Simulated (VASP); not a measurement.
# SiC in VASP: single point with PBE

Aim: the single point of SiC with PBE.

All numbers are computed with VASP 6.6.1; they aren't measurements. Logs are shortened: lines on timing, memory, paths and dates and some standing lists are left out, and cuts for length are marked.

### 1 The cell of the first run

The cell holds a slab with vacuum, 8 atoms: a = 6.160 Å, b = 6.160 Å, c = 19.600 Å, α = 90.00°, β = 90.00°, γ = 120.00°.

### 2 Single point, PBE

INCAR

```
SYSTEM = SiC
ALGO = Normal
DIPOL = 0.5 0.5 0.374
EDIFF = 1E-6
ENCUT = 520
GGA = PE
GGA_COMPAT = .FALSE.
IDIPOL = 3
ISIF = 2
ISMEAR = 0
LASPH = .TRUE.
LCHARG = .FALSE.
LDIPOL = .TRUE.
LREAL = .FALSE.
LWAVE = .FALSE.
NBANDS = 26
NELM = 120
NELMDL = -8
PREC = Accurate
SIGMA = 0.04
```

KPOINTS

```
k-points
0
G
  6 6 1
  0 0 0
```

POSCAR

```
SiC
1.0
    6.1603529746      0.0000000000      0.0000000000
   -3.0801764873      5.3350221723      0.0000000000
    0.0000000000      0.0000000000     19.6000000000
Si C
4 4
Direct
    0.1666666667      0.3333333333      0.3742735607
    0.1676891862      0.8337834408      0.3742713673
    0.6671575266      0.3332944749      0.3735878205
    0.6671150903      0.8327614209      0.3742697943
    0.3338278295      0.1673488261      0.3733890700
    0.3338239660      0.6666257789      0.3743610704
    0.8331005087      0.1659081381      0.3733882975
    0.8345427588      0.6666238837      0.3733840935
```

Potentials or basis: VASP PAW PBE potentials, release 64 (Si, C).

On the command line:

```bash
> cat potpaw_PBE.64/Si/POTCAR potpaw_PBE.64/C/POTCAR > POTCAR
> mpirun -np 1 vasp_std > vasp.out
```

OUTCAR:

```text
SYSTEM = SiC
   EDIFF = 1E-6
   ENCUT = 520
   GGA = PE
   ISIF = 2
   ISMEAR = 0
   LASPH = .TRUE.
   LREAL = .FALSE.
   NELM = 120
   NELMDL = -8
   PREC = Accurate

 ion  position               nearest neighbor table
   1  0.167  0.333  0.374-   5 1.78   6 1.78   7 1.78   3 3.08   4 3.08   2 3.08   2 3.08   4 3.08
                             3 3.08
   2  0.168  0.834  0.374-   8 1.78   6 1.78   5 1.78   3 3.08   4 3.08   1 3.08   1 3.08   4 3.08
                             3 3.08
   3  0.667  0.333  0.374-   7 1.78   8 1.78   5 1.78   4 3.08   2 3.08   1 3.08   2 3.08   1 3.08
                             4 3.08
   4  0.667  0.833  0.374-   7 1.78   6 1.78   8 1.78   3 3.08   2 3.08   1 3.08   1 3.08   2 3.08
                             3 3.08
   5  0.334  0.167  0.373-   1 1.78   3 1.78   2 1.78
   6  0.334  0.667  0.374-   4 1.78   1 1.78   2 1.78
   7  0.833  0.166  0.373-   4 1.78   3 1.78   1 1.78
   8  0.835  0.667  0.373-   2 1.78   3 1.78   4 1.78

  LATTYP: Found a hexagonal cell.
 ALAT       =     6.1603529746
 C/A-ratio  =     3.1816358707

  Lattice vectors:

 A1 = (   6.1603529746,   0.0000000000,   0.0000000000)
 A2 = (  -3.0801764873,   5.3350221723,   0.0000000000)
 A3 = (   0.0000000000,   0.0000000000,  19.6000000000)

Analysis of symmetry for initial positions (statically):
=====================================================================
 Subroutine PRICEL returns:
 Original cell was already a primitive cell.

 Routine SETGRP: Setting up the symmetry group for a
 hexagonal supercell.

 Subroutine GETGRP returns: Found  3 space group operations
 (whereof  1 operations were pure point group operations)
 out of a pool of 24 trial point group operations.

The static configuration has the point symmetry C_1 .
 The point group associated with its full space group is C_3 .

Analysis of symmetry for dynamics (positions and initial velocities):
=====================================================================
 Subroutine PRICEL returns:
 Original cell was already a primitive cell.

 Routine SETGRP: Setting up the symmetry group for a
 hexagonal supercell.

 Subroutine GETGRP returns: Found  3 space group operations
 (whereof  1 operations were pure point group operations)
 out of a pool of 24 trial point group operations.

The dynamic configuration has the point symmetry C_1 .
 The point group associated with its full space group is C_3 .

 Subroutine INISYM returns: Found  3 space group operations
 (whereof  1 operations are pure point group operations),
 and found     1 'primitive' translations

----------------------------------------------------------------------------------------

                                     Primitive cell

  volume of cell :     644.1661

  direct lattice vectors                    reciprocal lattice vectors
     6.160352975  0.000000000  0.000000000     0.162328361  0.093720323  0.000000000
    -3.080176487  5.335022172  0.000000000     0.000000000  0.187440646  0.000000000
     0.000000000  0.000000000 19.600000000     0.000000000  0.000000000  0.051020408

  length of vectors
     6.160352975  6.160352975 19.600000000     0.187440646  0.187440646  0.051020408

  position of ions in fractional coordinates (direct lattice)
     0.166666667  0.333333333  0.374273561
     0.167689186  0.833783441  0.374271367
     0.667157527  0.333294475  0.373587820
     0.667115090  0.832761421  0.374269794
     0.333827830  0.167348826  0.373389070
     0.333823966  0.666625779  0.374361070
     0.833100509  0.165908138  0.373388298
     0.834542759  0.666623884  0.373384094

  ion indices of the primitive-cell ions
   primitive index   ion index
                 1           1
                 2           2
                 3           3
                 4           4
                 5           5
                 6           6
                 7           7
                 8           8

----------------------------------------------------------------------------------------

 KPOINTS: k-points

Automatic generation of k-mesh.
 Grid dimensions read from file:
 generate k-points for:    6    6    1

 Generating k-lattice:

  Cartesian coordinates                     Fractional coordinates (reciprocal lattice)
     0.027054727  0.015620054  0.000000000     0.166666667  0.000000000  0.000000000
     0.000000000  0.031240108  0.000000000     0.000000000  0.166666667  0.000000000
     0.000000000  0.000000000  0.051020408     0.000000000  0.000000000  1.000000000

  Length of vectors
     0.031240108  0.031240108  0.051020408

  Shift w.r.t. Gamma in fractional coordinates (k-lattice)
     0.000000000  0.000000000  0.000000000

 Subroutine IBZKPT returns following result:
 ===========================================

 Found      8 irreducible k-points:

 Following reciprocal coordinates:
            Coordinates               Weight
  0.000000  0.000000  0.000000      1.000000
  0.166667 -0.000000  0.000000      6.000000
  0.333333  0.000000  0.000000      6.000000
  0.500000 -0.000000  0.000000      3.000000
  0.166667  0.166667  0.000000      6.000000
  0.333333  0.166667  0.000000      6.000000
 -0.333333  0.500000  0.000000      6.000000
  0.333333  0.333333  0.000000      2.000000
   k-points           NKPTS =      8   k-points in BZ     NKDIM =      8   number of bands    NBANDS=     26
   number of dos      NEDOS =    301   number of ions     NIONS =      8
   total plane-waves  NPLWV = 345600
   dimension x,y,z NGX =    48 NGY =   48 NGZ =  150
   dimension x,y,z NGXF=    96 NGYF=   96 NGZF=  300
   ions per type =               4   4
   NGX,Y,Z   is equivalent  to a cutoff of  12.95, 12.95, 12.72 a.u.
   NGXF,Y,Z  is equivalent  to a cutoff of  25.91, 25.91, 25.45 a.u.
 SYSTEM =  SiC
   PREC   = accura    normal or accurate (medium, high low for compatibility)
   ISTART =      0    job   : 0-new  1-cont  2-samecut
   ICHARG =      2    charge: 1-file 2-atom 10-const
   ISPIN  =      1    spin polarized calculation?
   LNONCOLLINEAR =      F non collinear calculations
   LSORBIT =      F    spin-orbit coupling
   LASPH  =      T    aspherical Exc in radial PAW
   ENCUT  =  520.0 eV  38.22 Ry    6.18 a.u.  11.45 11.45 36.44*2*pi/ulx,y,z
   NELM   =    120;   NELMIN=  2; NELMDL= -8     # of ELM steps
   EDIFF  = 0.1E-05   stopping-criterion for ELM
   LREAL  =      F    real-space projection
   EDIFFG = 0.1E-04   stopping-criterion for IOM
   NSW    =      0    number of steps for IOM
   IBRION =     -1    ionic relax: 0-MD 1-quasi-New 2-CG
   NFREE  =      0    steps in history (QN), initial steepest desc. (CG)
   ISIF   =      2    stress and relaxation
   ISYM   =      2    0-nonsym 1-usesym 2-fastsym
   POTIM  = 0.5000    time-step for ionic-motion
   TEBEG  =    0.0;   TEEND  =   0.0 temperature during run
   PSTRESS=    0.0 pullay stress
   NELECT =      32.0000    total number of electrons
   NUPDOWN=      -1.0000    fix difference up-down
   EMIN   =  10.00;   EMAX   =-10.00  energy-range for DOS
   EFERMI =   0.00;   METHOD = LEGACY
   ISMEAR =     0;   SIGMA  =   0.04  broadening in eV -4-tet -1-fermi 0-gaus
   EFERMI_NEDOS =   21; number of points for ismear=-14 and -15
   IALGO  =     38    algorithm
   IMIX   =      4    mixing-type and parameters
     AMIX     =   0.40;   BMIX     =  1.00
     AMIX_MAG =   1.60;   BMIX_MAG =  1.00
  volume/ion in A,a.u.               =      80.52       543.38
  Fermi-wavevector in a.u.,A,eV,Ry     =   0.601809  1.137255  4.927681  0.362174
  Thomas-Fermi vector in A             =   1.654182
   LORBIT       =      0    0 simple, 1 ext, 2 COOP (PROOUT), +10 PAW based schemes
   GGA     = PE    functional components
   LHFCALC =     F    Hartree Fock is set to
   AEXX    =    0.0000 exact exchange contribution
   IVDW    =     0    specifies the selected vdW correction
   LEPSILON=     F    determine dielectric tensor
   LRPA    =     F    only Hartree local field effects (RPA)
 non-spin polarized calculation
 Gauss-broadening in eV      SIGMA  =   0.04
  energy-cutoff  :      520.00
  volume of cell :      644.17
 maximum number of plane-waves:     17378
 NGX is ok and might be reduce to    48
   NGX = 23   NGY = 23   NGZ = 73

 number of electron      31.9999999 magnetization

 dipolmoment           0.000000      0.000000     -0.008658 electrons x Angstroem

 Free energy of the ion-electron system (eV)
  ---------------------------------------------------
  ext. energy  EPLUGINS =         0.00000000
  ---------------------------------------------------
  free energy    TOTEN  =       -56.19996230 eV

  energy without entropy =      -56.19996230  energy(sigma->0) =      -56.19996230

 E-fermi :  -3.1337     XC(G=0):  -2.2265

 val. band max:       -3.3293032936   @ k =   0.3333   0.3333   0.0000
 cond. band min:      -0.7627326513   @ k =   0.0000   0.0000   0.0000
 fundamental gap:      2.5665706423
 Fermi energy:        -3.1337468801

 k-point     1 :       0.0000    0.0000    0.0000
  band No.  band energies     occupation
      1     -17.0723      2.00000
      2     -14.0849      2.00000
      3     -14.0819      2.00000
      4     -14.0818      2.00000
      5     -11.2296      2.00000
      6     -11.2295      2.00000
[... 18 lines left out ...]
     25       1.7512      0.00000
     26       2.5814      0.00000

 k-point     2 :       0.1667   -0.0000    0.0000
  band No.  band energies     occupation
      1     -16.9569      2.00000
      2     -14.5274      2.00000
      3     -14.1496      2.00000
      4     -14.1454      2.00000
      5     -10.9930      2.00000
      6     -10.9875      2.00000
[... 18 lines left out ...]
     25       1.9034      0.00000
     26       2.7479      0.00000

 k-point     3 :       0.3333    0.0000    0.0000
  band No.  band energies     occupation
      1     -16.6143      2.00000
      2     -15.3257      2.00000
      3     -14.2644      2.00000
      4     -14.2585      2.00000
      5     -10.4230      2.00000
      6     -10.4138      2.00000
[... 18 lines left out ...]
     25       2.3593      0.00000
     26       2.7873      0.00000

 k-point     4 :       0.5000   -0.0000    0.0000
  band No.  band energies     occupation
      1     -16.0595      2.00000
      2     -16.0577      2.00000
      3     -14.3158      2.00000
      4     -14.3094      2.00000
      5     -10.0216      2.00000
      6     -10.0103      2.00000
[... 18 lines left out ...]
     25       3.0252      0.00000
     26       3.0292      0.00000

 k-point     5 :       0.1667    0.1667    0.0000
  band No.  band energies     occupation
      1     -16.7278      2.00000
      2     -14.8482      2.00000
      3     -14.8464      2.00000
      4     -13.8494      2.00000
      5     -10.9563      2.00000
      6      -9.9726      2.00000
[... 18 lines left out ...]
     25       2.3625      0.00000
     26       3.0089      0.00000

 k-point     6 :       0.3333    0.1667    0.0000
  band No.  band energies     occupation
      1     -16.2781      2.00000
      2     -15.6306      2.00000
      3     -15.0234      2.00000
      4     -13.7202      2.00000
      5     -10.5963      2.00000
      6      -9.3196      2.00000
[... 18 lines left out ...]
     25       2.7233      0.00000
     26       3.0431      0.00000

 k-point     7 :      -0.3333    0.5000    0.0000
  band No.  band energies     occupation
      1     -16.2781      2.00000
      2     -15.6306      2.00000
      3     -15.0234      2.00000
      4     -13.7202      2.00000
      5     -10.5962      2.00000
      6      -9.3196      2.00000
[... 18 lines left out ...]
     25       2.7233      0.00000
     26       3.0630      0.00000

 k-point     8 :       0.3333    0.3333    0.0000
  band No.  band energies     occupation
      1     -15.7364      2.00000
      2     -15.7342      2.00000
      3     -15.7334      2.00000
      4     -13.4855      2.00000
      5     -10.5805      2.00000
      6      -9.0180      2.00000
[... 18 lines left out ...]
     25       3.2083      0.00000
     26       3.2100      0.00000

------------------------ aborting loop because EDIFF is reached ----------------------------------------

 vacuum level on the upper side and lower side of the slab       (xc-potential included)        -0.141        -0.096

  FORCE on cell =-STRESS in cart. coord.  units (eV):
  Direction    XX          YY          ZZ          XY          YZ          ZX
  --------------------------------------------------------------------------------------
  -------------------------------------------------------------------------------------
  Total        2.5359408      2.5359408     -0.0282404      0.0000003      0.0000000      0.0000000
  in kB        6.3074206      6.3074206     -0.0702399      0.0000008      0.0000000      0.0000000
  external PRESSURE =       4.1815338 kB  Pullay stress =       0.0000000 kB

 VOLUME and BASIS-vectors are now :
 -----------------------------------------------------------------------------
  energy-cutoff  :      520.00
  volume of cell :      644.17
      direct lattice vectors                 reciprocal lattice vectors
     6.160352975  0.000000000  0.000000000     0.162328361  0.093720323  0.000000000
    -3.080176487  5.335022172  0.000000000     0.000000000  0.187440646  0.000000000
     0.000000000  0.000000000 19.600000000     0.000000000  0.000000000  0.051020408

 POSITION                                       TOTAL-FORCE (eV/Angst)
 -----------------------------------------------------------------------------------
      0.00000      1.77834      7.33576        -0.020355     -0.012254     -0.067682
     -1.53518      4.44825      7.33572        -0.000435      0.023755     -0.067682
      3.08332      1.77813      7.32232         0.000000     -0.000000     -0.001506
      1.54461      4.44280      7.33569         0.020790     -0.011501     -0.067682
      1.54103      0.89281      7.31843         0.029296     -0.057242      0.056817
      0.00315      3.55646      7.33748        -0.000000     -0.000000      0.034100
      4.62117      0.88512      7.31841         0.034925      0.053992      0.056817
      3.08776      3.55645      7.31833        -0.064221      0.003250      0.056817
 -----------------------------------------------------------------------------------
    total drift:                                0.001346     -0.001527      0.000179

  FREE ENERGIE OF THE ION-ELECTRON SYSTEM (eV)
  ---------------------------------------------------
  free  energy   TOTEN  =       -56.1999622999 eV

  energy  without entropy=      -56.1999622999  energy(sigma->0) =      -56.19996230

 vacuum level on the upper side and lower side of the slab         1.594         1.639
```

Wall time 6.2 min (1 thread of Oxide Virtual Turin-like, shared host); peak memory 0.65 GiB.

What came out:

```yaml
Free_energy: -56.2000 eV
Largest_force: 0.086 eV/Å
Band_gap_on_the_k_mesh: 2.57 eV
```

Forces in eV/Å, atoms in the order of the input:
```
Si  -0.020 -0.012 -0.068
Si   0.000  0.024 -0.068
Si   0.000  0.000 -0.002
Si   0.021 -0.012 -0.068
C    0.029 -0.057  0.057
C    0.000  0.000  0.034
C    0.035  0.054  0.057
C   -0.064  0.003  0.057
```

Levels at points of the mesh, in eV from the valence-band top:
| k point | band 14 | band 15 | band 16 | band 17 | band 18 | band 19 |
| --- | --- | --- | --- | --- | --- | --- |
| (0.00, 0.00, 0.00) | -0.71 | -0.70 | -0.70 | 2.57 | 2.57 | 2.57 |
| (0.50, 0.00, 0.00) | -2.18 | -0.91 | -0.90 | 3.45 | 3.46 | 4.18 |
